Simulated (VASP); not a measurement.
A run of VASP 6.6.1 is set up as follows.

The input POSCAR:

```
PtSe2
1.0
    0.0000000000      3.1184899059      3.1184899059
    3.1184899059      0.0000000000      3.1184899059
    3.1184899059      3.1184899059      0.0000000000
Pt Se
1 2
Direct
    0.0000000000      0.0000000000      0.0000000000
    0.7500000000      0.7500000000      0.7500000000
    0.2500000000      0.2500000000      0.2500000000
```

The input INCAR.step1:

```
SYSTEM = PtSe2
PREC = Accurate
ENCUT = 550
ISMEAR = -1
SIGMA = 0.03
LREAL = .False.
LASPH = .True.
NELM = 120
NBANDS = 18
GGA = PE
ALGO = Normal
EDIFF = 1E-5
LWAVE = .True.
LCHARG = .False.
GGA_COMPAT = .False.
```

The input INCAR.step2:

```
SYSTEM = PtSe2
PREC = Accurate
ENCUT = 550
EDIFF = 1E-6
ISMEAR = -1
SIGMA = 0.03
LREAL = .False.
LASPH = .True.
NELM = 120
ALGO = Normal
ISIF = 2
LWAVE = .False.
LCHARG = .True.
METAGGA = R2SCAN
LMIXTAU = .True.
LUSE_VDW = .True.
IVDW_NL = 2
BPARAM = 11.95
CPARAM = 0.0093
LELF = .True.
LVHAR = .True.
NBANDS = 18
ISTART = 1
GGA_COMPAT = .False.
```

Contents of KPOINTS:

```
Automatic mesh
0
Gamma
  8 8 8
  0 0 0
```

Potentials or basis: VASP PAW PBE potentials, release 64 (Pt, Se).

Command:

```sh
$ cat potpaw_PBE.64/Pt/POTCAR potpaw_PBE.64/Se/POTCAR > POTCAR
$ cp INCAR.step1 INCAR
$ mpirun -np 1 vasp_std > vasp.out
$ cp INCAR.step2 INCAR
$ mpirun -np 1 vasp_std > vasp.out
```

(1) Estimate the pressure.

(2) What does it give for the band gap on the k mesh?

Results:

(1) 0.3 GPa.

(2) zero (bands 11 and 12 overlap by 0.45 eV).

Caveat: the PAW data sets were made with another functional, which shifts forces and pressure a little; spin-orbit coupling is left out, which moves the levels of the heavy elements.

The VASP run behind this (3 atoms in its input) took 2.6 min of wall time on one MPI rank of Intel Xeon 8481C. The host was shared, so the time is rough.
